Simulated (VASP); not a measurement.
# Mg (I4_1/amd) in VASP: further runs

Runs on Mg. Level: PBE. Tasks: single point.

Everything below comes from runs of VASP 6.6.1. Logs are shortened: lines on timing, memory, paths and dates and some standing lists are left out, and cuts for length are marked.

## Step 1: The cell of the first run

Symmetry: I4_1/amd, No. 141, tetragonal system. The conventional cell has a = 5.078 Å, b = 5.078 Å, c = 2.714 Å, α = 90.00°, β = 90.00°, γ = 90.00°. Mg (site symmetry -4m2) has 10 Mg at 2.63 to 3.25 Å within 3.5 Å.

## Step 2: Single point, PBE (17.50 Å³/atom)

The input, INCAR:

```
SYSTEM = Mg
ALGO = Normal ; EDIFF = 1E-6
ENCUT = 520 ; GGA = PE
ISIF = 2 ; ISMEAR = -1
LASPH = .TRUE. ; LCHARG = .FALSE.
LREAL = .FALSE. ; LWAVE = .FALSE.
NBANDS = 9 ; NELM = 60
PREC = Accurate ; SIGMA = 0.05
```

The input, KPOINTS:

```
k-points
0
G
  16 16 16
  0 0 0
```

The input, POSCAR:

```
Mg
1.0
   -2.5391703954      2.5391703954      1.3568664361
    2.5391703954     -2.5391703954      1.3568664361
    2.5391703954      2.5391703954     -1.3568664361
Mg
2
Direct
   -0.3750000000     -0.1250000000     -0.2500000000
    0.3750000000      0.1250000000      0.2500000000
```

Potentials or basis: VASP PAW PBE potentials, release 64 (Mg).

Started as:

```sh
$ cat potpaw_PBE.64/Mg/POTCAR > POTCAR
$ mpirun -np 1 vasp_std > vasp.out
```

OUTCAR:

```text
SYSTEM = Mg
   EDIFF = 1E-6
   ENCUT = 520
   GGA = PE
   ISIF = 2
   ISMEAR = -1
   LASPH = .TRUE.
   LREAL = .FALSE.
   NELM = 60
   PREC = Accurate

 ion  position               nearest neighbor table
   1  0.625  0.875  0.750-   2 2.63   2 2.63   2 2.63   2 2.63   2 3.25   2 3.25   2 3.25   2 3.25

   2  0.375  0.125  0.250-   1 2.63   1 2.63   1 2.63   1 2.63   1 3.25   1 3.25   1 3.25   1 3.25

  LATTYP: Found a body centered tetragonal cell.
 ALAT       =     5.0783407908
 C/A-ratio  =     0.5343739194

  Lattice vectors:

 A1 = (  -2.5391703954,   2.5391703954,   1.3568664361)
 A2 = (   2.5391703954,  -2.5391703954,   1.3568664361)
 A3 = (   2.5391703954,   2.5391703954,  -1.3568664361)

Analysis of symmetry for initial positions (statically):
=====================================================================
 Subroutine PRICEL returns:
 Original cell was already a primitive cell.

 Routine SETGRP: Setting up the symmetry group for a
 body centered tetragonal supercell.

 Subroutine GETGRP returns: Found 16 space group operations
 (whereof  4 operations were pure point group operations)
 out of a pool of 16 trial point group operations.

The static configuration has the point symmetry C_2h.
 The point group associated with its full space group is D_4h.

Analysis of symmetry for dynamics (positions and initial velocities):
=====================================================================
 Subroutine PRICEL returns:
 Original cell was already a primitive cell.

 Routine SETGRP: Setting up the symmetry group for a
 body centered tetragonal supercell.

 Subroutine GETGRP returns: Found 16 space group operations
 (whereof  4 operations were pure point group operations)
 out of a pool of 16 trial point group operations.

The dynamic configuration has the point symmetry C_2h.
 The point group associated with its full space group is D_4h.

 Subroutine INISYM returns: Found 16 space group operations
 (whereof  4 operations are pure point group operations),
 and found     1 'primitive' translations

----------------------------------------------------------------------------------------

                                     Primitive cell

  volume of cell :      34.9930

  direct lattice vectors                    reciprocal lattice vectors
    -2.539170395  2.539170395  1.356866436     0.000000000  0.196914709  0.368496107
     2.539170395 -2.539170395  1.356866436     0.196914709  0.000000000  0.368496107
     2.539170395  2.539170395 -1.356866436     0.196914709  0.196914709  0.000000000

  length of vectors
     3.838731447  3.838731447  3.838731447     0.417809507  0.417809507  0.278479452

  position of ions in fractional coordinates (direct lattice)
     0.625000000  0.875000000  0.750000000
     0.375000000  0.125000000  0.250000000

  ion indices of the primitive-cell ions
   primitive index   ion index
                 1           1
                 2           2

----------------------------------------------------------------------------------------

 KPOINTS: k-points

Automatic generation of k-mesh.
 Grid dimensions read from file:
 generate k-points for:   16   16   16

 Generating k-lattice:

  Cartesian coordinates                     Fractional coordinates (reciprocal lattice)
     0.000000000  0.012307169  0.023031007     0.062500000  0.000000000  0.000000000
     0.012307169  0.000000000  0.023031007     0.000000000  0.062500000  0.000000000
     0.012307169  0.012307169  0.000000000     0.000000000  0.000000000  0.062500000

  Length of vectors
     0.026113094  0.026113094  0.017404966

  Shift w.r.t. Gamma in fractional coordinates (k-lattice)
     0.000000000  0.000000000  0.000000000

 Subroutine IBZKPT returns following result:
 ===========================================

 Found    349 irreducible k-points:

 Following reciprocal coordinates:
            Coordinates               Weight
  0.000000  0.000000  0.000000      1.000000
  0.062500 -0.000000  0.000000      8.000000
  0.125000 -0.000000  0.000000      8.000000
  0.187500 -0.000000  0.000000      8.000000
  0.250000 -0.000000  0.000000      8.000000
  0.312500 -0.000000  0.000000      8.000000
[... 16 lines left out ...]
 -0.125000  0.062500 -0.000000     16.000000
 -0.062500  0.062500  0.000000      4.000000
 [... further k-points ...]
   k-points           NKPTS =    349   k-points in BZ     NKDIM =    349   number of bands    NBANDS=      9
   number of dos      NEDOS =    301   number of ions     NIONS =      2
   total plane-waves  NPLWV =  27000
   dimension x,y,z NGX =    30 NGY =   30 NGZ =   30
   dimension x,y,z NGXF=    60 NGYF=   60 NGZF=   60
   ions per type =               2
   NGX,Y,Z   is equivalent  to a cutoff of  12.99, 12.99, 12.99 a.u.
   NGXF,Y,Z  is equivalent  to a cutoff of  25.98, 25.98, 25.98 a.u.
 SYSTEM =  Mg
   PREC   = accura    normal or accurate (medium, high low for compatibility)
   ISTART =      0    job   : 0-new  1-cont  2-samecut
   ICHARG =      2    charge: 1-file 2-atom 10-const
   ISPIN  =      1    spin polarized calculation?
   LNONCOLLINEAR =      F non collinear calculations
   LSORBIT =      F    spin-orbit coupling
   LASPH  =      T    aspherical Exc in radial PAW
   ENCUT  =  520.0 eV  38.22 Ry    6.18 a.u.   7.14  7.14  7.14*2*pi/ulx,y,z
   NELM   =     60;   NELMIN=  2; NELMDL= -5     # of ELM steps
   EDIFF  = 0.1E-05   stopping-criterion for ELM
   LREAL  =      F    real-space projection
   EDIFFG = 0.1E-04   stopping-criterion for IOM
   NSW    =      0    number of steps for IOM
   IBRION =     -1    ionic relax: 0-MD 1-quasi-New 2-CG
   NFREE  =      0    steps in history (QN), initial steepest desc. (CG)
   ISIF   =      2    stress and relaxation
   ISYM   =      2    0-nonsym 1-usesym 2-fastsym
   POTIM  = 0.5000    time-step for ionic-motion
   TEBEG  =    0.0;   TEEND  =   0.0 temperature during run
   PSTRESS=    0.0 pullay stress
   NELECT =       4.0000    total number of electrons
   NUPDOWN=      -1.0000    fix difference up-down
   EMIN   =  10.00;   EMAX   =-10.00  energy-range for DOS
   EFERMI =   0.00;   METHOD = LEGACY
   ISMEAR =    -1;   SIGMA  =   0.05  broadening in eV -4-tet -1-fermi 0-gaus
   EFERMI_NEDOS =   21; number of points for ismear=-14 and -15
   IALGO  =     38    algorithm
   IMIX   =      4    mixing-type and parameters
     AMIX     =   0.40;   BMIX     =  1.00
     AMIX_MAG =   1.60;   BMIX_MAG =  1.00
  volume/ion in A,a.u.               =      17.50       118.07
  Fermi-wavevector in a.u.,A,eV,Ry     =   0.794513  1.501413  8.588699  0.631252
  Thomas-Fermi vector in A             =   1.900660
   LORBIT       =      0    0 simple, 1 ext, 2 COOP (PROOUT), +10 PAW based schemes
   GGA     = PE    functional components
   LHFCALC =     F    Hartree Fock is set to
   AEXX    =    0.0000 exact exchange contribution
   IVDW    =     0    specifies the selected vdW correction
   LEPSILON=     F    determine dielectric tensor
   LRPA    =     F    only Hartree local field effects (RPA)
 non-spin polarized calculation
  energy-cutoff  :      520.00
  volume of cell :       34.99
 maximum number of plane-waves:       962
 NGX is ok and might be reduce to    30

 number of electron       4.0000000 magnetization

 Free energy of the ion-electron system (eV)
  ---------------------------------------------------
  ext. energy  EPLUGINS =         0.00000000
  ---------------------------------------------------
  free energy    TOTEN  =        -1.69176595 eV

  energy without entropy =       -1.68553764  energy(sigma->0) =       -1.68865179

 E-fermi :   4.2801     XC(G=0):  -9.3688

 val. band max:        4.2758256900   @ k =   0.3750   0.1875   0.0625
 cond. band min:       4.2810903724   @ k =  -0.3125   0.4375   0.1875
 fundamental gap:      0.0052646824
 Fermi energy:         4.2801104470

 k-point     1 :       0.0000    0.0000    0.0000
  band No.  band energies     occupation
      1      -3.9410      2.00000
      2       6.5964      0.00000
      3       6.5964      0.00000
      4       6.8057      0.00000
      5       8.7413      0.00000
      6      14.8300      0.00000
      7      16.5456      0.00000
      8      18.4169      0.00000
      9      18.4169      0.00000

 k-point     2 :       0.0625   -0.0000    0.0000
  band No.  band energies     occupation
      1      -3.8378      2.00000
      2       6.1221      0.00000
      3       6.4981      0.00000
      4       7.4675      0.00000
      5       8.9789      0.00000
      6      14.6829      0.00000
      7      15.9929      0.00000
      8      17.8474      0.00000
      9      17.8584      0.00000

 k-point     3 :       0.1250   -0.0000    0.0000
  band No.  band energies     occupation
      1      -3.5291      2.00000
      2       5.7419      0.00000
      3       6.3180      0.00000
      4       8.4098      0.00000
      5       9.5431      0.00000
      6      14.1521      0.00000
      7      14.6461      0.00000
      8      15.7790      0.00000
      9      16.2126      0.00000

 k-point     4 :       0.1875   -0.0000    0.0000
  band No.  band energies     occupation
      1      -3.0175      2.00000
      2       5.5447      0.00000
      3       6.1986      0.00000
      4       9.5430      0.00000
      5      10.1091      0.00000
      6      12.4719      0.00000
      7      13.8268      0.00000
      8      13.8920      0.00000
      9      15.2344      0.00000

 k-point     5 :       0.2500   -0.0000    0.0000
  band No.  band energies     occupation
      1      -2.3076      2.00000
      2       5.5323      0.00000
      3       6.1912      0.00000
      4       9.6352      0.00000
      5      10.8566      0.00000
      6      11.3130      0.00000
      7      12.2084      0.00000
      8      13.4090      0.00000
      9      14.4463      0.00000

 k-point     6 :       0.3125   -0.0000    0.0000
  band No.  band energies     occupation
      1      -1.4054      2.00000
      2       5.7050      0.00000
      3       6.2368      0.00000
      4       7.9676      0.00000
      5      10.6783      0.00000
      6      10.8640      0.00000
      7      12.3986      0.00000
      8      13.3734      0.00000
      9      13.8445      0.00000
[... 169 lines left out ...]
 k-point    21 :      -0.2500    0.0625   -0.0000
  band No.  band energies     occupation
      1      -2.8365      2.00000
      2       4.6636      0.00093
      3       6.1331      0.00000
      4       9.9331      0.00000
      5      10.8833      0.00000
      6      12.0790      0.00000
      7      13.2159      0.00000
      8      13.9875      0.00000
      9      15.6630      0.00000

 k-point    22 :      -0.1875    0.0625   -0.0000
  band No.  band energies     occupation
      1      -3.3923      2.00000
      2       4.8164      0.00004
      3       6.2521      0.00000
      4       8.9228      0.00000
      5      10.3938      0.00000
      6      13.3214      0.00000
      7      14.2379      0.00000
      8      15.7178      0.00000
      9      16.5170      0.00000

 k-point    23 :      -0.1250    0.0625   -0.0000
  band No.  band energies     occupation
      1      -3.7462      2.00000
      2       5.1458      0.00000
      3       6.4792      0.00000
      4       8.0195      0.00000
      5       9.6977      0.00000
      6      14.0314      0.00000
      7      15.5150      0.00000
      8      17.6384      0.00000
      9      17.8767      0.00000

 k-point    24 :      -0.0625    0.0625    0.0000
  band No.  band energies     occupation
      1      -3.8951      2.00000
      2       5.6360      0.00000
      3       6.6335      0.00000
      4       7.4580      0.00000
      5       9.1533      0.00000
      6      14.4767      0.00000
      7      16.1373      0.00000
      8      18.6602      0.00000
      9      18.8241      0.00000

 [... further k-points ...]

------------------------ aborting loop because EDIFF is reached ----------------------------------------

  FORCE on cell =-STRESS in cart. coord.  units (eV):
  Direction    XX          YY          ZZ          XY          YZ          ZX
  --------------------------------------------------------------------------------------
  -------------------------------------------------------------------------------------
  Total        4.5933574      4.5933574      4.6077111      0.0000000      0.0000000     -0.0000000
  in kB      210.3100571    210.3100571    210.9672508      0.0000000      0.0000000     -0.0000000
  external PRESSURE =     210.5291216 kB  Pullay stress =       0.0000000 kB

 VOLUME and BASIS-vectors are now :
 -----------------------------------------------------------------------------
  energy-cutoff  :      520.00
  volume of cell :       34.99
      direct lattice vectors                 reciprocal lattice vectors
    -2.539170395  2.539170395  1.356866436     0.000000000  0.196914709  0.368496107
     2.539170395 -2.539170395  1.356866436     0.196914709  0.000000000  0.368496107
     2.539170395  2.539170395 -1.356866436     0.196914709  0.196914709  0.000000000

 POSITION                                       TOTAL-FORCE (eV/Angst)
 -----------------------------------------------------------------------------------
      2.53917      1.26959      1.01765         0.000000      0.000000      0.000000
     -0.00000      1.26959      0.33922        -0.000000     -0.000000     -0.000000
 -----------------------------------------------------------------------------------
    total drift:                               -0.000000      0.000000     -0.000000

  FREE ENERGIE OF THE ION-ELECTRON SYSTEM (eV)
  ---------------------------------------------------
  free  energy   TOTEN  =        -1.6917659515 eV

  energy  without entropy=       -1.6855376352  energy(sigma->0) =       -1.68865179
```

It took 2.2 min on 1 thread of Intel Xeon Platinum 8488C (Sapphire Rapids), shared host; peak memory 0.24 GiB.

What came out:

| Quantity | Value |
| --- | --- |
| Free energy | -1.6918 eV |
| Pressure | 21.1 GPa |
| Band gap on the k mesh | zero (bands 2 and 3 overlap by 6.34 eV) |

Caveat: the cell stands under pressure.

## Step 3: Single point, PBE (17.50 Å³/atom)

The input, INCAR:

```
  PREC = Accurate
  ENCUT = 520
  EDIFF = 1E-7
  ISMEAR = -1
  SIGMA = 0.05
  LREAL = F
  LASPH = T
  NELM = 60
  ALGO = Normal
  ISIF = 2
  LWAVE = F
  LCHARG = F
  GGA = PE
  NBANDS = 9
```

The input, KPOINTS:

```
Automatic mesh
0
Gamma
  16 16 16
```

POSCAR is that of step 2.

Potentials or basis: VASP PAW PBE potentials, release 64 (Mg).

Started as:

```sh
$ cat potpaw_PBE.64/Mg/POTCAR > POTCAR
$ mpirun -np 1 vasp_std > vasp.out
```

Wall time 2.4 min (1 thread of Intel Xeon Platinum 8488C (Sapphire Rapids), shared host); peak memory 0.24 GiB.

Results (log left out):

- Free energy: -1.6918 eV
- Pressure: 21.1 GPa
- Band gap on the k mesh: zero (bands 2 and 3 overlap by 6.34 eV)

Levels at points of the mesh, in eV from the Fermi level:
```
           k point  band 1  band 2  band 3  band 4  band 5  band 6
(0.00, 0.00, 0.00)   -8.22    2.32    2.32    2.53    4.46   10.55
(0.50, 0.00, 0.00)   -2.21   -1.55    2.99    3.14    3.23    4.81
(0.50, 0.50, 0.00)   -5.34   -5.34    4.70    4.70    6.24    6.24
(0.50, 0.50, 0.50)   -2.84   -2.84   -2.23   -2.23   10.44   10.44
```

Caveat: the cell stands under pressure.

(Part 1 of 2 ends here.)
